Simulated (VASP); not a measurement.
Write the native input for VASP 6.6.1 that does the following.

```yaml
Task: single point
Functional: HSE06
Potentials_or_basis: VASP PAW PBE potentials, release 64 (Mg, I)
Cutoff: 520 eV
k_mesh: 4 × 4 × 4
Occupations: fermi-dirac, width 0.02 eV
Spin: non-collinear spin, zero start, spin-orbit coupling
Starting_moments: "[[0.0, 0.0, 0.0], [0.0, 0.0, 0.0], [0.0, 0.0, 0.0]] μB"
Dipole_correction: no
Grid_for_exact_exchange_PRECFOCK: Normal
Further_INCAR_settings: ALGO = Normal; EDIFF = 1e-07; NBANDS = 29
Share_of_exact_exchange: 0.25
Screening_parameter: 0.2079 1/Å
```

MgI2:

```
Mg I
1.0
     0.00000    3.75572    3.75572
     3.75572    0.00000    3.75572
     3.75572    3.75572    0.00000
Mg I
1 2
Direct
  0.00000 0.00000 0.00000
  0.25000 0.25000 0.25000
  0.75000 0.75000 0.75000
```

One way to write it, as run:

POSCAR

```
MgI2
1.0
    0.0000000000      3.7557205824      3.7557205824
    3.7557205824      0.0000000000      3.7557205824
    3.7557205824      3.7557205824      0.0000000000
Mg I
1 2
Direct
    0.0000000000      0.0000000000      0.0000000000
    0.2500000000      0.2500000000      0.2500000000
    0.7500000000      0.7500000000      0.7500000000
```

INCAR.step1

```
SYSTEM = MgI2
ALGO = Normal
EDIFF = 1E-5
ENCUT = 520
GGA = PE
GGA_COMPAT = .FALSE.
ISIF = 2
ISMEAR = -1
KPAR = 2
LASPH = .TRUE.
LCHARG = .FALSE.
LNONCOLLINEAR = .TRUE.
LORBIT = 11
LORBMOM = .TRUE.
LREAL = .FALSE.
LSORBIT = .TRUE.
LWAVE = .TRUE.
MAGMOM = 0 0 0 0 0 0 0 0 0
NBANDS = 29
NELM = 150
PREC = Accurate
SIGMA = 0.02
```

INCAR.step2

```
SYSTEM = MgI2
ALGO = Normal
EDIFF = 1E-7
ENCUT = 520
GGA = PE
GGA_COMPAT = .FALSE.
HFSCREEN = 0.2079
ISIF = 2
ISMEAR = -1
ISTART = 1
KPAR = 2
LASPH = .TRUE.
LCHARG = .FALSE.
LHFCALC = .TRUE.
LNONCOLLINEAR = .TRUE.
LORBIT = 11
LORBMOM = .TRUE.
LREAL = .FALSE.
LSORBIT = .TRUE.
LWAVE = .FALSE.
MAGMOM = 0 0 0 0 0 0 0 0 0
NBANDS = 29
NELM = 150
PREC = Accurate
PRECFOCK = Normal
SIGMA = 0.02
```

KPOINTS

```
k-points
0
G
  4 4 4
  0 0 0
```

Potentials or basis: VASP PAW PBE potentials, release 64 (Mg, I).

Run with:

```sh
$ cat potpaw_PBE.64/Mg/POTCAR potpaw_PBE.64/I/POTCAR > POTCAR
$ cp INCAR.step1 INCAR
$ mpirun -np 2 vasp_ncl > vasp.out
$ cp INCAR.step2 INCAR
$ mpirun -np 2 vasp_ncl > vasp.out
```

Results of the run:

| Quantity | Value |
| --- | --- |
| Pressure | -0.5 GPa |
| Net moment | 0.00 μB per cell |
| Valence electrons inside the program's atomic spheres | Mg 0.19; I 4.41 |

Caveat: the k points lie up to 0.36 Å⁻¹ apart; the structure was generated, so it needn't be the stable form of MgI2; the PAW data sets were made with another functional, which shifts forces and pressure a little.

It took 52 min on 2 MPI ranks on Intel(R) Xeon(R) Platinum 8259CL CPU @ 2.50GHz (Skylake/Cascade Lake), on a shared host, peak memory 0.63 GiB a rank.
